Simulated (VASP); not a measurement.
Runs of VASP 6.6.1 on Si. The structure is that of space group I4_1/amd (No. 141), or close to it. The cells are those of the table. 

```tsv
cell	gap on the mesh (eV)	pressure (GPa)
a = 3.853, b = 3.853, c = 3.533 Å, angles 62.7, 62.7, 54.6°, 2 atoms	none	(b)
a = 3.843, b = 3.843, c = 3.994 Å, angles 58.7, 58.7, 62.6°, 2 atoms	none	-3.2
a = 3.770, b = 3.770, c = 3.533 Å, angles 62.1, 62.1, 55.9°, 2 atoms	none	16.1
a = 3.770, b = 3.770, c = 3.994 Å, angles 58.0, 58.0, 64.0°, 2 atoms	none	0.4
a = 3.611, b = 3.611, c = 3.687 Å, angles 59.3, 59.3, 61.4°, 2 atoms	none	(a)
a = 3.997, b = 3.997, c = 4.147 Å, angles 58.7, 58.7, 62.5°, 2 atoms	0.22	-10.6
```

Alike in all rows: task single point; level r2SCAN; potentials or basis VASP PAW PBE potentials, release 64 (Si); no spin polarisation; k mesh 10 × 10 × 10; cutoff (eV) 550; smearing gaussian 0.05 eV.

Problem. Estimate the missing entries.

Solution. (a) 23.3; (b) 10.0.

Caveats: the PAW data sets were made with another functional, which shifts forces and pressure a little; semilocal functionals underestimate gaps, and a narrow one can read as zero (at least some runs); the stress differs along the axes, from -4 to 17 GPa (at least some runs); the stress differs along the axes, from -6 to 2 GPa (at least some runs); the stress differs along the axes, from 6 to 21 GPa (at least some runs); the stress differs along the axes, from -3 to 7 GPa (at least some runs); the cell stands under pressure (at least some runs).

A k mesh can miss the band edges.

A gap of «none» marks levels without a gap at the run's occupations.

Time and hardware: 6 timed runs behind this (r2SCAN single point; inputs of 2 atoms) took 76 s to 5.7 min of wall time each (median 3.1 min), on one MPI rank of Intel Xeon 8481C. Launch command: `mpirun -np 1 vasp_std > vasp.out`. The hosts were shared with other jobs, which can slow a run.
